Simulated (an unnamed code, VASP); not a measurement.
SnTe in VASP and in the unnamed code

```
Te Sn
1.0
     0.00000    3.61115    3.61115
     3.61115    0.00000    3.61115
     3.61115    3.61115    0.00000
Te Sn
1 1
Direct
  0.25138 0.25138 0.24862
  0.00000 0.00000 0.00000
```

Alike in both runs: task single point; functional PBE; k mesh 8 × 8 × 8; occupations fermi-dirac, width 0.02 eV; no spin polarisation.

|  | VASP | unnamed code |
| --- | --- | --- |
| version | VASP 6.6.1 | unnamed code |
| potentials or method | VASP PAW PBE potentials, release 64 (Te, Sn_d) | scalar-relativistic, plane waves, PAW |
| plane-wave cutoff (eV) | 500 | 600 |
| valence electrons in the cell | 20 | 30 |

```tsv
	VASP	unnamed code	unnamed code less VASP
rms of the force components (eV/Å)	0.014	0.014	-0.0001
```

Atom by atom the forces differ by 0.000 eV/Å (rms over components). VASP's potentials hold 20 valence electrons a cell and the unnamed code's 30, so a difference there can come from the potentials and not from the codes.

Neither program's run includes spin-orbit coupling.

Time and hardware:

- unnamed code: 22 s of wall time on 2 threads of an Arm Neoverse N1, started by `dft run input.yaml --threads 2 --pin off --max-ram 4096MiB --backend cpu --events-out ev --progress --plain --runs-dir out`.

Each run was timed once on a shared host, so it is rough. A run may also have computed things that aren't shown. The unnamed code was a development build. These times show the scale of the cost.
